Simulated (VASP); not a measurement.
**Sr2SO: single point with revPBE**

Sr2SO:

```xyz
4
Lattice="4.0432 0.0000 0.0000 0.0000 4.0432 0.0000 0.0000 0.0000 5.7180" Properties=species:S:1:pos:R:3 pbc="T T T"
Sr    0.0000    0.0500    0.0000
Sr    2.0216    2.0216    2.8590
S     0.0000    0.0000    2.8590
O     2.0216    2.0216    0.0000
```

| Item | Value |
| --- | --- |
| Program | VASP 6.6.1 |
| Task | single point |
| Functional | revPBE |
| Potentials or basis | VASP PAW PBE potentials, release 64 (Sr_sv, S, O) |
| Cutoff | 600 eV |
| k mesh | 1 × 1 × 1 |
| Occupations | methfessel-paxton, width 0.24 eV |
| Spin | no spin polarisation |

```json
{"Pressure": "22.5 GPa", "Largest force": "1.014 eV/Å"}
```

Forces in eV/Å, atoms in the order of the input:
```
Sr   0.000  1.014  0.000
Sr   0.000  0.028  0.000
S    0.000 -0.118  0.000
O    0.000 -0.925  0.000
```

Stress tensor (GPa, compression positive):
```
23.78  0.00  0.00
 0.00 23.92  0.00
 0.00  0.00 19.68
```

Levels at points of the mesh, in eV from the Fermi level:
| k point | band 12 | band 13 | band 14 | band 15 | band 16 | band 17 | band 18 | band 19 | band 20 | band 21 |
| --- | --- | --- | --- | --- | --- | --- | --- | --- | --- | --- |
| (0.00, 0.00, 0.00) | -1.56 | -1.56 | -0.32 | -0.19 | -0.18 | 0.77 | 1.71 | 2.77 | 2.77 | 3.33 |

Wall time 9.6 s on 1 thread of Intel(R) Xeon(R) Processor (Emerald Rapids), on a shared host, peak memory 0.2 GiB.

Caveat: the k points lie up to 1.55 Å⁻¹ apart, too coarse for converged energies, forces and pressures; the PAW data sets were made with another functional, which shifts forces and pressure a little.
